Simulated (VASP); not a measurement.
# Li3H2 (P4/mbm) in VASP: single point with PBE

Aim: the single point of Li3H2 with PBE.

Program: VASP 6.6.1. These are calculated values, not measurements. Logs are shortened: lines on timing, memory, paths and dates and some standing lists are left out, and cuts for length are marked.

## Step 1: The cell of the first run

Symmetry: P4/mbm, No. 127, tetragonal system. The conventional cell has a = 5.562 Å, b = 5.562 Å, c = 3.254 Å, α = 90.00°, β = 90.00°, γ = 90.00°. Li (site symmetry 4/m) has 4 H at 2.04 Å and 8 Li at 2.64 Å within 2.7 Å. Li (site symmetry m2m) has 6 H at 2.03 to 2.52 Å and 5 Li at 2.61 to 2.64 Å within 2.7 Å. H (site symmetry m2m) has 8 Li at 2.03 to 2.52 Å within 2.7 Å.

The cell was generated, and may not be a known phase.

## Step 2: Single point, PBE

The input, INCAR:

```
SYSTEM = Li3H2
PREC = Accurate
ENCUT = 750
EDIFF = 1E-6
ISMEAR = 0
SIGMA = 0.2
LREAL = .False.
LASPH = .True.
NELM = 120
ALGO = Normal
ISIF = 2
LWAVE = .False.
LCHARG = .False.
GGA = PE
NBANDS = 22
GGA_COMPAT = .False.
```

The input, KPOINTS:

```
regular mesh
0
Gamma
  3 3 6
  0 0 0
```

The input, POSCAR:

```
Li3H2
1.0
    5.5619050603      0.0000000000      0.0000000000
    0.0000000000      5.5619050603      0.0000000000
    0.0000000000      0.0000000000      3.2542730271
Li H
6 4
Direct
    0.0000000000      0.0000000000      0.0000000000
    0.5000000000      0.5000000000      0.0000000000
    0.8341296008      0.3341296008      0.5000000000
    0.6658703992      0.8341296008      0.5000000000
    0.3341296008      0.1658703992      0.5000000000
    0.1658703992      0.6658703992      0.5000000000
    0.6787584804      0.1787584804      0.0000000000
    0.8212415196      0.6787584804      0.0000000000
    0.1787584804      0.3212415196      0.0000000000
    0.3212415196      0.8212415196      0.0000000000
```

Potentials or basis: VASP PAW PBE potentials, release 64 (Li_sv, H).

On the command line:

```sh
> cat potpaw_PBE.64/Li_sv/POTCAR potpaw_PBE.64/H/POTCAR > POTCAR
> mpirun -np 1 vasp_std > vasp.out
```

OUTCAR:

```text
SYSTEM = Li3H2
   PREC = Accurate
   ENCUT = 750
   EDIFF = 1E-6
   ISMEAR = 0
   LREAL = .False.
   LASPH = .True.
   NELM = 120
   ISIF = 2
   GGA = PE

 ion  position               nearest neighbor table
   1  0.000  0.000  0.000-
   2  0.500  0.500  0.000-
   3  0.834  0.334  0.500-
   4  0.666  0.834  0.500-
   5  0.334  0.166  0.500-
   6  0.166  0.666  0.500-
   7  0.679  0.179  0.000-
   8  0.821  0.679  0.000-
   9  0.179  0.321  0.000-
  10  0.321  0.821  0.000-

  LATTYP: Found a simple tetragonal cell.
 ALAT       =     5.5619050603
 C/A-ratio  =     0.5851004272

  Lattice vectors:

 A1 = (   5.5619050603,   0.0000000000,   0.0000000000)
 A2 = (   0.0000000000,   5.5619050603,   0.0000000000)
 A3 = (   0.0000000000,   0.0000000000,   3.2542730271)

Analysis of symmetry for initial positions (statically):
=====================================================================
 Subroutine PRICEL returns:
 Original cell was already a primitive cell.

 Routine SETGRP: Setting up the symmetry group for a
 simple tetragonal supercell.

 Subroutine GETGRP returns: Found 16 space group operations
 (whereof  8 operations were pure point group operations)
 out of a pool of 16 trial point group operations.

The static configuration has the point symmetry C_4h.
 The point group associated with its full space group is D_4h.

Analysis of symmetry for dynamics (positions and initial velocities):
=====================================================================
 Subroutine PRICEL returns:
 Original cell was already a primitive cell.

 Routine SETGRP: Setting up the symmetry group for a
 simple tetragonal supercell.

 Subroutine GETGRP returns: Found 16 space group operations
 (whereof  8 operations were pure point group operations)
 out of a pool of 16 trial point group operations.

The dynamic configuration has the point symmetry C_4h.
 The point group associated with its full space group is D_4h.

 Subroutine INISYM returns: Found 16 space group operations
 (whereof  8 operations are pure point group operations),
 and found     1 'primitive' translations

----------------------------------------------------------------------------------------

                                     Primitive cell

  volume of cell :     100.6702

  direct lattice vectors                    reciprocal lattice vectors
     5.561905060  0.000000000  0.000000000     0.179794511  0.000000000  0.000000000
     0.000000000  5.561905060  0.000000000     0.000000000  0.179794511  0.000000000
     0.000000000  0.000000000  3.254273027     0.000000000  0.000000000  0.307288292

  length of vectors
     5.561905060  5.561905060  3.254273027     0.179794511  0.179794511  0.307288292

  position of ions in fractional coordinates (direct lattice)
     0.000000000  0.000000000  0.000000000
     0.500000000  0.500000000  0.000000000
     0.834129601  0.334129601  0.500000000
     0.665870399  0.834129601  0.500000000
     0.334129601  0.165870399  0.500000000
     0.165870399  0.665870399  0.500000000
     0.678758480  0.178758480  0.000000000
     0.821241520  0.678758480  0.000000000
     0.178758480  0.321241520  0.000000000
     0.321241520  0.821241520  0.000000000

  ion indices of the primitive-cell ions
   primitive index   ion index
                 1           1
                 2           2
                 3           3
                 4           4
                 5           5
                 6           6
                 7           7
                 8           8
                 9           9
                10          10

----------------------------------------------------------------------------------------

 KPOINTS: regular mesh

Automatic generation of k-mesh.
 Grid dimensions read from file:
 generate k-points for:    3    3    6

 Generating k-lattice:

  Cartesian coordinates                     Fractional coordinates (reciprocal lattice)
     0.059931504  0.000000000  0.000000000     0.333333333  0.000000000  0.000000000
     0.000000000  0.059931504  0.000000000     0.000000000  0.333333333  0.000000000
     0.000000000  0.000000000  0.051214715     0.000000000  0.000000000  0.166666667

  Length of vectors
     0.059931504  0.059931504  0.051214715

  Shift w.r.t. Gamma in fractional coordinates (k-lattice)
     0.000000000  0.000000000  0.000000000

 Subroutine IBZKPT returns following result:
 ===========================================

 Found     12 irreducible k-points:

 Following reciprocal coordinates:
            Coordinates               Weight
  0.000000  0.000000  0.000000      1.000000
  0.333333  0.000000  0.000000      4.000000
  0.333333  0.333333  0.000000      4.000000
  0.000000  0.000000  0.166667      2.000000
  0.333333  0.000000  0.166667      8.000000
  0.333333  0.333333  0.166667      8.000000
  0.000000  0.000000  0.333333      2.000000
  0.333333  0.000000  0.333333      8.000000
  0.333333  0.333333  0.333333      8.000000
  0.000000  0.000000  0.500000      1.000000
  0.333333  0.000000  0.500000      4.000000
  0.333333  0.333333  0.500000      4.000000
   k-points           NKPTS =     12   k-points in BZ     NKDIM =     12   number of bands    NBANDS=     22
   number of dos      NEDOS =    301   number of ions     NIONS =     10
   total plane-waves  NPLWV =  75000
   dimension x,y,z NGX =    50 NGY =   50 NGZ =   30
   dimension x,y,z NGXF=   100 NGYF=  100 NGZF=   60
   ions per type =               6   4
   NGX,Y,Z   is equivalent  to a cutoff of  14.95, 14.95, 15.33 a.u.
   NGXF,Y,Z  is equivalent  to a cutoff of  29.89, 29.89, 30.65 a.u.
 SYSTEM =  Li3H2
   PREC   = accura    normal or accurate (medium, high low for compatibility)
   ISTART =      0    job   : 0-new  1-cont  2-samecut
   ICHARG =      2    charge: 1-file 2-atom 10-const
   ISPIN  =      1    spin polarized calculation?
   LNONCOLLINEAR =      F non collinear calculations
   LSORBIT =      F    spin-orbit coupling
   LASPH  =      T    aspherical Exc in radial PAW
   ENCUT  =  750.0 eV  55.12 Ry    7.42 a.u.  12.42 12.42  7.27*2*pi/ulx,y,z
   NELM   =    120;   NELMIN=  2; NELMDL= -5     # of ELM steps
   EDIFF  = 0.1E-05   stopping-criterion for ELM
   LREAL  =      F    real-space projection
   EDIFFG = 0.1E-04   stopping-criterion for IOM
   NSW    =      0    number of steps for IOM
   IBRION =     -1    ionic relax: 0-MD 1-quasi-New 2-CG
   NFREE  =      0    steps in history (QN), initial steepest desc. (CG)
   ISIF   =      2    stress and relaxation
   ISYM   =      2    0-nonsym 1-usesym 2-fastsym
   POTIM  = 0.5000    time-step for ionic-motion
   TEBEG  =    0.0;   TEEND  =   0.0 temperature during run
   PSTRESS=    0.0 pullay stress
   NELECT =      22.0000    total number of electrons
   NUPDOWN=      -1.0000    fix difference up-down
   EMIN   =  10.00;   EMAX   =-10.00  energy-range for DOS
   EFERMI =   0.00;   METHOD = LEGACY
   ISMEAR =     0;   SIGMA  =   0.20  broadening in eV -4-tet -1-fermi 0-gaus
   EFERMI_NEDOS =   21; number of points for ismear=-14 and -15
   IALGO  =     38    algorithm
   IMIX   =      4    mixing-type and parameters
     AMIX     =   0.40;   BMIX     =  1.00
     AMIX_MAG =   1.60;   BMIX_MAG =  1.00
  volume/ion in A,a.u.               =      10.07        67.94
  Fermi-wavevector in a.u.,A,eV,Ry     =   0.986087  1.863435 13.229871  0.972368
  Thomas-Fermi vector in A             =   2.117442
   LORBIT       =      0    0 simple, 1 ext, 2 COOP (PROOUT), +10 PAW based schemes
   GGA     = PE    functional components
   LHFCALC =     F    Hartree Fock is set to
   AEXX    =    0.0000 exact exchange contribution
   IVDW    =     0    specifies the selected vdW correction
   LEPSILON=     F    determine dielectric tensor
   LRPA    =     F    only Hartree local field effects (RPA)
 non-spin polarized calculation
 Gauss-broadening in eV      SIGMA  =   0.20
  energy-cutoff  :      750.00
  volume of cell :      100.67
 maximum number of plane-waves:      4714
 NGX is ok and might be reduce to    50
   NGX = 25   NGY = 25   NGZ = 15

 number of electron      22.0000012 magnetization

 Free energy of the ion-electron system (eV)
  ---------------------------------------------------
  ext. energy  EPLUGINS =         0.00000000
  ---------------------------------------------------
  free energy    TOTEN  =       -25.98340221 eV

  energy without entropy =      -25.92232341  energy(sigma->0) =      -25.95286281

 E-fermi :   2.0162     XC(G=0):  -8.1345

 val. band max:        1.9945071525   @ k =   0.3333   0.0000   0.1667
 cond. band min:       2.0941825571   @ k =   0.0000   0.0000   0.5000
 fundamental gap:      0.0996754046
 Fermi energy:         2.0161590051

 k-point     1 :       0.0000    0.0000    0.0000
  band No.  band energies     occupation
      1     -44.9081      2.00000
      2     -44.8854      2.00000
      3     -44.8791      2.00000
      4     -44.8791      2.00000
      5     -44.2114      2.00000
      6     -44.2095      2.00000
[... 14 lines left out ...]
     21      11.3930      0.00000
     22      11.3981      0.00000

 k-point     2 :       0.3333    0.0000    0.0000
  band No.  band energies     occupation
      1     -44.9031      2.00000
      2     -44.8923      2.00000
      3     -44.8785      2.00000
      4     -44.8779      2.00000
      5     -44.2109      2.00000
      6     -44.2099      2.00000
[... 14 lines left out ...]
     21      10.7799      0.00000
     22      10.8103      0.00000
[... 223 lines left out ...]
     21       9.6383      0.00000
     22       9.8828      0.00000

 k-point    12 :       0.3333    0.3333    0.5000
  band No.  band energies     occupation
      1     -44.8951      2.00000
      2     -44.8902      2.00000
      3     -44.8761      2.00000
      4     -44.8750      2.00000
      5     -44.2086      2.00000
      6     -44.2084      2.00000
[... 14 lines left out ...]
     21       8.9437      0.00000
     22       9.8295      0.00000

------------------------ aborting loop because EDIFF is reached ----------------------------------------

  FORCE on cell =-STRESS in cart. coord.  units (eV):
  Direction    XX          YY          ZZ          XY          YZ          ZX
  --------------------------------------------------------------------------------------
  -------------------------------------------------------------------------------------
  Total        0.1352961      0.1352961     -0.1754203      0.0000000      0.0000000      0.0000000
  in kB        2.1532510      2.1532510     -2.7918318      0.0000000      0.0000000      0.0000000
  external PRESSURE =       0.5048900 kB  Pullay stress =       0.0000000 kB

 VOLUME and BASIS-vectors are now :
 -----------------------------------------------------------------------------
  energy-cutoff  :      750.00
  volume of cell :      100.67
      direct lattice vectors                 reciprocal lattice vectors
     5.561905060  0.000000000  0.000000000     0.179794511  0.000000000  0.000000000
     0.000000000  5.561905060  0.000000000     0.000000000  0.179794511  0.000000000
     0.000000000  0.000000000  3.254273027     0.000000000  0.000000000  0.307288292

 POSITION                                       TOTAL-FORCE (eV/Angst)
 -----------------------------------------------------------------------------------
      0.00000      0.00000      0.00000        -0.000000      0.000000      0.000000
      2.78095      2.78095      0.00000        -0.000000      0.000000      0.000000
      4.63935      1.85840      1.62714         0.003391      0.003391      0.000000
      3.70351      4.63935      1.62714        -0.003391      0.003391      0.000000
      1.85840      0.92256      1.62714         0.003391     -0.003391     -0.000000
      0.92256      3.70351      1.62714        -0.003391     -0.003391      0.000000
      3.77519      0.99424      0.00000         0.005044      0.005044     -0.000000
      4.56767      3.77519      0.00000        -0.005044      0.005044     -0.000000
      0.99424      1.78671      0.00000         0.005044     -0.005044      0.000000
      1.78671      4.56767      0.00000        -0.005044     -0.005044      0.000000
 -----------------------------------------------------------------------------------
    total drift:                                0.000000      0.000000     -0.000000

  FREE ENERGIE OF THE ION-ELECTRON SYSTEM (eV)
  ---------------------------------------------------
  free  energy   TOTEN  =       -25.9834022051 eV

  energy  without entropy=      -25.9223234087  energy(sigma->0) =      -25.95286281
```

It took 55 s on 1 thread of Intel Xeon 8481C, shared host; peak memory 0.26 GiB.

Results:

```yaml
Free_energy: -25.9834 eV
Pressure: 0.1 GPa
Largest_force: 0.007 eV/Å
Band_gap_on_the_k_mesh: zero (bands 11 and 12 overlap by 1.59 eV)
```

Forces on the atoms (eV/Å):
```
Li   0.000  0.000  0.000
Li   0.000  0.000  0.000
Li   0.003  0.003  0.000
Li  -0.003  0.003  0.000
Li   0.003 -0.003  0.000
Li  -0.003 -0.003  0.000
H    0.005  0.005  0.000
H   -0.005  0.005  0.000
H    0.005 -0.005  0.000
H   -0.005 -0.005  0.000
```

Caveat: the k points lie up to 0.38 Å⁻¹ apart, too coarse for converged energies and pressures of a metal.

The gap in the log of VASP goes by the Fermi energy; the results here count the filled bands.